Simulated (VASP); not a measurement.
# TiPdSe2 (P6/mmm) in VASP: single point with PBE

Aim: the single point of TiPdSe2 with PBE.

Program: VASP 6.6.1. These are calculated values, not measurements. Logs are shortened: lines on timing, memory, paths and dates and some standing lists are left out, and cuts for length are marked.

## Step 1: The cell of the first run

The structure is hexagonal, space group P6/mmm (No. 191). Conventional cell: a = 4.869 Å, b = 4.869 Å, c = 4.953 Å, α = 90.00°, β = 90.00°, γ = 120.00°. Within 3.3 Å of Ti (site symmetry 6/mmm) lie 2 Pd at 2.48 Å. Within 3.3 Å of Pd (site symmetry 6/mmm) lie 2 Ti at 2.48 Å and 6 Se at 2.81 Å. Se (site symmetry -6m2) has 3 Se at 2.81 Å and 3 Pd at 2.81 Å and 6 Ti at 3.75 Å within 3.8 Å.

The cell was generated, and may not be a known phase.

## Step 2: Single point, PBE, collinear spin

The input, INCAR:

```
PREC = Accurate ; ENCUT = 500
EDIFF = 1E-6 ; ISMEAR = 0
SIGMA = 0.15 ; LREAL = F
LASPH = T ; NELM = 200
ALGO = Normal ; ISIF = 2
LWAVE = F ; LCHARG = F
ISPIN = 2 ; MAGMOM = 1 0 0 0
LORBIT = 11 ; LMAXMIX = 4
GGA = PE ; NBANDS = 29
GGA_COMPAT = F
```

The input, KPOINTS:

```
Automatic mesh
0
Gamma
  4 4 3
```

The input, POSCAR:

```
TiPdSe2
1.0
    4.8685642376      0.0000000000      0.0000000000
   -2.4342821188      4.2163003097      0.0000000000
    0.0000000000      0.0000000000      4.9528922191
Ti Pd Se
1 1 2
Direct
    0.0000000000      0.0000000000      0.0000000000
    0.0000000000      0.0000000000      0.5000000000
    0.3333333333      0.6666666667      0.5000000000
    0.6666666667      0.3333333333      0.5000000000
```

Potentials or basis: VASP PAW PBE potentials, release 64 (Ti_sv, Pd, Se).

On the command line:

```console
cat potpaw_PBE.64/Ti_sv/POTCAR potpaw_PBE.64/Pd/POTCAR potpaw_PBE.64/Se/POTCAR > POTCAR
mpirun -np 1 vasp_std > vasp.out
```

OUTCAR:

```text
PREC = Accurate
   ENCUT = 500
   EDIFF = 1E-6
   ISMEAR = 0
   LREAL = F
   LASPH = T
   NELM = 200
   ISIF = 2
   ISPIN = 2
   LORBIT = 11
   GGA = PE

 ion  position               nearest neighbor table
   1  0.000  0.000  0.000-   2 2.48   2 2.48
   2  0.000  0.000  0.500-   1 2.48   1 2.48   4 2.81   3 2.81   3 2.81   4 2.81   4 2.81   3 2.81

   3  0.333  0.667  0.500-   2 2.81   2 2.81   2 2.81
   4  0.667  0.333  0.500-   2 2.81   2 2.81   2 2.81

  LATTYP: Found a hexagonal cell.
 ALAT       =     4.8685642376
 C/A-ratio  =     1.0173209138

  Lattice vectors:

 A1 = (   4.8685642376,   0.0000000000,   0.0000000000)
 A2 = (  -2.4342821188,   4.2163003097,   0.0000000000)
 A3 = (   0.0000000000,   0.0000000000,   4.9528922191)

Analysis of symmetry for initial positions (statically):
=====================================================================
 Subroutine PRICEL returns:
 Original cell was already a primitive cell.

 Routine SETGRP: Setting up the symmetry group for a
 hexagonal supercell.

 Subroutine GETGRP returns: Found 24 space group operations
 (whereof 24 operations were pure point group operations)
 out of a pool of 24 trial point group operations.

The static configuration has the point symmetry D_6h.

Analysis of symmetry for dynamics (positions and initial velocities):
=====================================================================
 Subroutine PRICEL returns:
 Original cell was already a primitive cell.

 Routine SETGRP: Setting up the symmetry group for a
 hexagonal supercell.

 Subroutine GETGRP returns: Found 24 space group operations
 (whereof 24 operations were pure point group operations)
 out of a pool of 24 trial point group operations.

The dynamic configuration has the point symmetry D_6h.

Analysis of structural, dynamic, and magnetic symmetry:
=====================================================================
 Subroutine PRICEL returns:
 Original cell was already a primitive cell.

 Routine SETGRP: Setting up the symmetry group for a
 hexagonal supercell.

 Subroutine GETGRP returns: Found 24 space group operations
 (whereof 24 operations were pure point group operations)
 out of a pool of 24 trial point group operations.

The overall configuration has the point symmetry D_6h.

 Subroutine INISYM returns: Found 24 space group operations
 (whereof 24 operations are pure point group operations),
 and found     1 'primitive' translations

----------------------------------------------------------------------------------------

                                     Primitive cell

  volume of cell :     101.6696

  direct lattice vectors                    reciprocal lattice vectors
     4.868564238  0.000000000  0.000000000     0.205399364  0.118587378  0.000000000
    -2.434282119  4.216300310  0.000000000     0.000000000  0.237174757  0.000000000
     0.000000000  0.000000000  4.952892219     0.000000000  0.000000000  0.201902233

  length of vectors
     4.868564238  4.868564238  4.952892219     0.237174757  0.237174757  0.201902233

  position of ions in fractional coordinates (direct lattice)
     0.000000000  0.000000000  0.000000000
     0.000000000  0.000000000  0.500000000
     0.333333333  0.666666667  0.500000000
     0.666666667  0.333333333  0.500000000

  ion indices of the primitive-cell ions
   primitive index   ion index
                 1           1
                 2           2
                 3           3
                 4           4

----------------------------------------------------------------------------------------

 KPOINTS: Automatic mesh

Automatic generation of k-mesh.
 Grid dimensions read from file:
 generate k-points for:    4    4    3

 Generating k-lattice:

  Cartesian coordinates                     Fractional coordinates (reciprocal lattice)
     0.051349841  0.029646845  0.000000000     0.250000000  0.000000000  0.000000000
     0.000000000  0.059293689  0.000000000     0.000000000  0.250000000  0.000000000
     0.000000000  0.000000000  0.067300744     0.000000000  0.000000000  0.333333333

  Length of vectors
     0.059293689  0.059293689  0.067300744

  Shift w.r.t. Gamma in fractional coordinates (k-lattice)
     0.000000000  0.000000000  0.000000000

 Subroutine IBZKPT returns following result:
 ===========================================

 Found      8 irreducible k-points:

 Following reciprocal coordinates:
            Coordinates               Weight
  0.000000  0.000000  0.000000      1.000000
  0.250000  0.000000  0.000000      6.000000
  0.500000  0.000000  0.000000      3.000000
  0.250000  0.250000  0.000000      6.000000
  0.000000  0.000000  0.333333      2.000000
  0.250000  0.000000  0.333333     12.000000
  0.500000  0.000000  0.333333      6.000000
  0.250000  0.250000  0.333333     12.000000
   k-points           NKPTS =      8   k-points in BZ     NKDIM =      8   number of bands    NBANDS=     29
   number of dos      NEDOS =    301   number of ions     NIONS =      4
   total plane-waves  NPLWV =  46656
   dimension x,y,z NGX =    36 NGY =   36 NGZ =   36
   dimension x,y,z NGXF=    72 NGYF=   72 NGZF=   72
   ions per type =               1   1   2
   NGX,Y,Z   is equivalent  to a cutoff of  12.29, 12.29, 12.08 a.u.
   NGXF,Y,Z  is equivalent  to a cutoff of  24.59, 24.59, 24.17 a.u.
 SYSTEM =  unknown system
   PREC   = accura    normal or accurate (medium, high low for compatibility)
   ISTART =      0    job   : 0-new  1-cont  2-samecut
   ICHARG =      2    charge: 1-file 2-atom 10-const
   ISPIN  =      2    spin polarized calculation?
   LNONCOLLINEAR =      F non collinear calculations
   LSORBIT =      F    spin-orbit coupling
   LASPH  =      T    aspherical Exc in radial PAW
   ENCUT  =  500.0 eV  36.75 Ry    6.06 a.u.   8.88  8.88  9.03*2*pi/ulx,y,z
   NELM   =    200;   NELMIN=  2; NELMDL= -5     # of ELM steps
   EDIFF  = 0.1E-05   stopping-criterion for ELM
   LREAL  =      F    real-space projection
   EDIFFG = 0.1E-04   stopping-criterion for IOM
   NSW    =      0    number of steps for IOM
   IBRION =     -1    ionic relax: 0-MD 1-quasi-New 2-CG
   NFREE  =      0    steps in history (QN), initial steepest desc. (CG)
   ISIF   =      2    stress and relaxation
   ISYM   =      2    0-nonsym 1-usesym 2-fastsym
   POTIM  = 0.5000    time-step for ionic-motion
   TEBEG  =    0.0;   TEEND  =   0.0 temperature during run
   PSTRESS=    0.0 pullay stress
   NELECT =      34.0000    total number of electrons
   NUPDOWN=      -1.0000    fix difference up-down
   EMIN   =  10.00;   EMAX   =-10.00  energy-range for DOS
   EFERMI =   0.00;   METHOD = LEGACY
   ISMEAR =     0;   SIGMA  =   0.15  broadening in eV -4-tet -1-fermi 0-gaus
   EFERMI_NEDOS =   21; number of points for ismear=-14 and -15
   IALGO  =     38    algorithm
   IMIX   =      4    mixing-type and parameters
     AMIX     =   0.40;   BMIX     =  1.00
     AMIX_MAG =   1.60;   BMIX_MAG =  1.00
  volume/ion in A,a.u.               =      25.42       171.53
  Fermi-wavevector in a.u.,A,eV,Ry     =   1.136329  2.147350 17.568431  1.291243
  Thomas-Fermi vector in A             =   2.273034
   LORBIT       =     11    0 simple, 1 ext, 2 COOP (PROOUT), +10 PAW based schemes
   GGA     = PE    functional components
   LHFCALC =     F    Hartree Fock is set to
   AEXX    =    0.0000 exact exchange contribution
   IVDW    =     0    specifies the selected vdW correction
   LEPSILON=     F    determine dielectric tensor
   LRPA    =     F    only Hartree local field effects (RPA)
 spin polarized calculation
 Gauss-broadening in eV      SIGMA  =   0.15
  energy-cutoff  :      500.00
  volume of cell :      101.67
 maximum number of plane-waves:      2594
 NGX is ok and might be reduce to    36
   NGX = 17   NGY = 17   NGZ = 19

 number of electron      34.0000008 magnetization       0.0000245

 number of electron      34.0000008 magnetization      -0.0001708

 Free energy of the ion-electron system (eV)
  ---------------------------------------------------
  ext. energy  EPLUGINS =         0.00000000
  ---------------------------------------------------
  free energy    TOTEN  =       -17.28097328 eV

  energy without entropy =      -17.14139613  energy(sigma->0) =      -17.21118471

 E-fermi :   4.5937     XC(G=0):  -9.4077

 val. band max:        4.5820922169   @ k =   0.2500   0.0000   0.3333
 cond. band min:       4.5967176842   @ k =   0.2500   0.2500   0.3333
 fundamental gap:      0.0146254674
 Fermi energy:         4.5936639683

 spin component 1

 k-point     1 :       0.0000    0.0000    0.0000
  band No.  band energies     occupation
      1     -53.5459      1.00000
      2     -29.8463      1.00000
      3     -29.8463      1.00000
      4     -29.7675      1.00000
      5     -10.2026      1.00000
      6      -6.5588      1.00000
[... 21 lines left out ...]
     28      11.9661      0.00000
     29      11.9661      0.00000

 k-point     2 :       0.2500    0.0000    0.0000
  band No.  band energies     occupation
      1     -53.5459      1.00000
      2     -29.8468      1.00000
      3     -29.8464      1.00000
      4     -29.7675      1.00000
      5      -9.8415      1.00000
      6      -7.3242      1.00000
[... 21 lines left out ...]
     28      11.7487      0.00000
     29      12.0336      0.00000

 k-point     3 :       0.5000    0.0000    0.0000
  band No.  band energies     occupation
      1     -53.5459      1.00000
      2     -29.8472      1.00000
      3     -29.8466      1.00000
      4     -29.7674      1.00000
      5      -9.1830      1.00000
      6      -8.2664      1.00000
[... 125 lines left out ...]
      4     -29.7860      1.00000
      5      -9.1631      1.00000
      6      -8.2408      1.00000
[... 21 lines left out ...]
     28      12.0600      0.00000
     29      13.8311      0.00000

 k-point     8 :       0.2500    0.2500    0.3333
  band No.  band energies     occupation
      1     -53.5444      1.00000
      2     -29.8475      1.00000
      3     -29.8471      1.00000
      4     -29.7860      1.00000
      5      -9.2064      1.00000
      6      -8.1631      1.00000
[... 21 lines left out ...]
     28      13.1662      0.00000
     29      13.3000      0.00000
 Fermi energy:         4.5936639683

 spin component 2

 k-point     1 :       0.0000    0.0000    0.0000
  band No.  band energies     occupation
      1     -53.5461      1.00000
      2     -29.8464      1.00000
      3     -29.8464      1.00000
      4     -29.7678      1.00000
      5     -10.2026      1.00000
      6      -6.5588      1.00000
[... 21 lines left out ...]
     28      11.9661      0.00000
     29      11.9661      0.00000

 k-point     2 :       0.2500    0.0000    0.0000
  band No.  band energies     occupation
      1     -53.5461      1.00000
      2     -29.8469      1.00000
      3     -29.8465      1.00000
      4     -29.7677      1.00000
      5      -9.8415      1.00000
      6      -7.3242      1.00000
[... 21 lines left out ...]
     28      11.7487      0.00000
     29      12.0336      0.00000

 k-point     3 :       0.5000    0.0000    0.0000
  band No.  band energies     occupation
      1     -53.5460      1.00000
      2     -29.8473      1.00000
      3     -29.8467      1.00000
      4     -29.7677      1.00000
      5      -9.1830      1.00000
      6      -8.2664      1.00000
[... 126 lines left out ...]
      5      -9.1631      1.00000
      6      -8.2407      1.00000
[... 21 lines left out ...]
     28      12.0599      0.00000
     29      13.8310      0.00000

 k-point     8 :       0.2500    0.2500    0.3333
  band No.  band energies     occupation
      1     -53.5446      1.00000
      2     -29.8476      1.00000
      3     -29.8472      1.00000
      4     -29.7862      1.00000
      5      -9.2063      1.00000
      6      -8.1631      1.00000
[... 21 lines left out ...]
     28      13.1662      0.00000
     29      13.3000      0.00000

------------------------ aborting loop because EDIFF is reached ----------------------------------------

  FORCE on cell =-STRESS in cart. coord.  units (eV):
  Direction    XX          YY          ZZ          XY          YZ          ZX
  --------------------------------------------------------------------------------------
  -------------------------------------------------------------------------------------
  Total        0.0242273      0.0242273     -1.5600025      0.0000000     -0.0000000      0.0000000
  in kB        0.3817903      0.3817903    -24.5835480      0.0000000     -0.0000000      0.0000000
  external PRESSURE =      -7.9399891 kB  Pullay stress =       0.0000000 kB

 VOLUME and BASIS-vectors are now :
 -----------------------------------------------------------------------------
  energy-cutoff  :      500.00
  volume of cell :      101.67
      direct lattice vectors                 reciprocal lattice vectors
     4.868564238  0.000000000  0.000000000     0.205399364  0.118587378  0.000000000
    -2.434282119  4.216300310  0.000000000     0.000000000  0.237174757  0.000000000
     0.000000000  0.000000000  4.952892219     0.000000000  0.000000000  0.201902233

 POSITION                                       TOTAL-FORCE (eV/Angst)
 -----------------------------------------------------------------------------------
      0.00000      0.00000      0.00000         0.000000      0.000000      0.000000
      0.00000      0.00000      2.47645         0.000000      0.000000      0.000000
     -0.00000      2.81087      2.47645        -0.000000     -0.000000      0.000000
      2.43428      1.40543      2.47645         0.000000     -0.000000      0.000000
 -----------------------------------------------------------------------------------
    total drift:                                0.000000     -0.000000     -0.000000

  FREE ENERGIE OF THE ION-ELECTRON SYSTEM (eV)
  ---------------------------------------------------
  free  energy   TOTEN  =       -17.2809732839 eV

  energy  without entropy=      -17.1413961332  energy(sigma->0) =      -17.21118471

 total charge

# of ion       s       p       d       tot
------------------------------------------
    1        2.147   6.002   1.916  10.066
    2        0.495   0.397   8.597   9.489
    3        1.537   2.107   0.050   3.694
    4        1.537   2.107   0.050   3.694
--------------------------------------------------
tot          5.717  10.614  10.612  26.943

 magnetization (x)

# of ion       s       p       d       tot
------------------------------------------
    1       -0.000  -0.000  -0.000  -0.000
    2       -0.000  -0.000  -0.000  -0.000
    3       -0.000   0.000  -0.000   0.000
    4       -0.000   0.000  -0.000   0.000
--------------------------------------------------
tot         -0.000  -0.000  -0.000  -0.000
```

Wall time 95 s (1 thread of Intel Xeon (Emerald Rapids), shared host); peak memory 0.26 GiB.

What came out:

| Quantity | Value |
| --- | --- |
| Free energy | -17.2810 eV |
| Pressure | -0.8 GPa |
| Band gap on the k mesh | zero (filled and empty bands overlap) |
| Net moment | 0.00 μB per cell |
| Valence electrons inside the program's atomic spheres | Ti 10.07; Pd 9.49; Se 3.69 |

Caveat: the k points lie up to 0.42 Å⁻¹ apart.
